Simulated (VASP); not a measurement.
Runs of VASP 6.6.1 on TlBr. The structure is that of space group Pm-3m (No. 221), or close to it. The cells are those of the table. 

```csv
task,level,potentials or basis,cell,k mesh,cutoff (eV),smearing,dipole correction,tolerance level,purpose,route,grid for exact exchange (PRECFOCK),gap on the mesh (eV),pressure (GPa),relaxed volume (Å³/atom)
single point,revPBE+D4,"VASP PAW PBE potentials, release 64 (Tl_d, Br)","a = 4.139 Å, 2 atoms",7 × 7 × 7,500,fermi-dirac 0.05 eV,no,-,-,-,-,2.56,0.0,-
relaxation of cell and atoms,PBEsol+D4,"VASP PAW PBE potentials, release 64 (Tl_d, Br)","relaxed from a = 3.980 Å, 2 atoms",7 × 7 × 7,500,fermi-dirac 0.05 eV,no,-,-,-,-,2.19,0.0,(a)
single point,PBE,"VASP PAW PBE potentials, release 64 (Tl_d, Br)","a = 3.980 Å, 2 atoms",7 × 7 × 7,500,gaussian 0.029 eV,no,-,-,-,-,2.30,1.2,-
single point,LDA,"VASP PAW LDA potentials, release 64 (Tl_d, Br)","a = 3.841 Å, 2 atoms",7 × 7 × 7,500,fermi-dirac 0.05 eV,no,-,-,-,-,1.99,0.0,-
relaxation of cell and atoms,revPBE+D3(BJ),"VASP PAW PBE potentials, release 64 (Tl_d, Br)","relaxed from a = 3.980 Å, 2 atoms",7 × 7 × 7,500,fermi-dirac 0.05 eV,no,-,-,-,-,2.53,0.0,34.53
single point,PBE,"VASP PAW PBE potentials, release 64 (Tl_d, Br)","a = 3.980 Å, 2 atoms",3 × 3 × 3,500,fermi-dirac 0.02 eV,no,-,-,-,-,(c),(b),-
single point,PBE,"VASP PAW PBE potentials, release 64 (Tl_d, Br)","a = 3.980 Å, 2 atoms",7 × 7 × 7,500,gaussian 0.015 eV,no,-,-,-,-,2.30,1.2,-
band structure,r2SCAN,"VASP PAW PBE potentials, release 64 (Tl_d, Br)","a = 3.980 Å, 2 atoms",9 × 9 × 9,480,gaussian 0.03 eV,-,tight,bands,KPOINTS_OPT,-,2.56,0.3,-
single point,PBEsol+D4,"VASP PAW PBE potentials, release 64 (Tl_d, Br)","a = 3.978 Å, 2 atoms",7 × 7 × 7,500,fermi-dirac 0.05 eV,no,-,-,-,-,2.19,0.0,-
single point,PBE,"VASP PAW PBE potentials, release 64 (Tl_d, Br)","a = 3.980 Å, 2 atoms",7 × 7 × 7,500,gaussian 0.03 eV,no,-,-,-,-,2.30,1.2,-
single point,PBE,"VASP PAW PBE potentials, release 64 (Tl_d, Br)","a = 3.980 Å, 2 atoms",7 × 7 × 7,500,gaussian 0.025 eV,no,-,-,-,-,2.30,1.2,-
relaxation of cell and atoms,PBE-based screened hybrid with 25 % exact exchange,"VASP PAW PBE potentials, release 64 (Tl_d, Br)","relaxed from a = 3.980 Å, 2 atoms",4 × 4 × 4,500,fermi-dirac 0.05 eV,no,-,-,-,Normal,2.52,0.0,32.96
```

Alike in all rows: no spin polarisation.

Problem. Estimate the missing entries.

Solution. (a) 31.46; (b) 1.1; (c) 3.64.

Caveats: some runs use coarse meshes; spin-orbit coupling is left out, which moves the levels of the heavy elements; an odd mesh through Γ misses points on the zone boundary, where band edges can lie (at least some runs); the PAW data sets were made with another functional, which shifts forces and pressure a little (at least some runs); the mesh misses the band edges, which the band path finds closer together (at least some runs).

A k mesh can miss the band edges, and the runs leave out spin-orbit coupling on Br, Tl.

Run times: 12 timed runs behind this (inputs of 2 atoms) took 11 s to 38 min of wall time each (median 29 s), on one MPI rank of various AMD EPYC and Intel Xeon processors. For example: LDA single point, 26 s; PBE single point (5 runs), 11 to 36 s each; revPBE+D4 single point, 28 s; PBEsol+D4 cell relaxation, 66 s; revPBE+D3(BJ) cell relaxation, 2.6 min; r2SCAN band structure, 4.3 min. Launch command: `mpirun -np 1 vasp_std > vasp.out`. The times give a sense of scale, and aren't a controlled comparison. The hosts were shared, so the times are rough.
